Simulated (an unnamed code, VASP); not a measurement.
## Two plane-wave programs on CsCl

```
Cs Cl
1.0
    -0.37054    3.33485    3.33485
     3.33485   -0.37054    3.33485
     3.33485    3.33485   -0.37054
Cs Cl
1 1
Direct
  0.00000 0.00000 0.00000
  0.50000 0.50000 0.50000
```

Alike in both runs: task single point; functional PBEsol; k mesh 6 × 6 × 6; occupations gaussian, width 0.05 eV; no spin polarisation.

```csv
,VASP,unnamed code
version,VASP 6.6.1,unnamed code
potentials or method,"VASP PAW PBE potentials, release 64 (Cs_sv, Cl), cutoff 500 eV","scalar-relativistic, plane waves, PAW"
valence electrons in the cell,16,16
```

```csv
,VASP,unnamed code,unnamed code less VASP
gap on the k mesh at the Fermi level (eV),4.63,4.64,+0.012
least direct gap on the mesh (eV),4.63,4.64,+0.012
pressure (GPa),-0.9,-0.9,-0.01
"traceless stress, the component that is largest in VASP (GPa)",0.33,0.33,+0.002
```

VASP's potentials were made for PBE, not for PBEsol.

Spin-orbit coupling is off throughout.
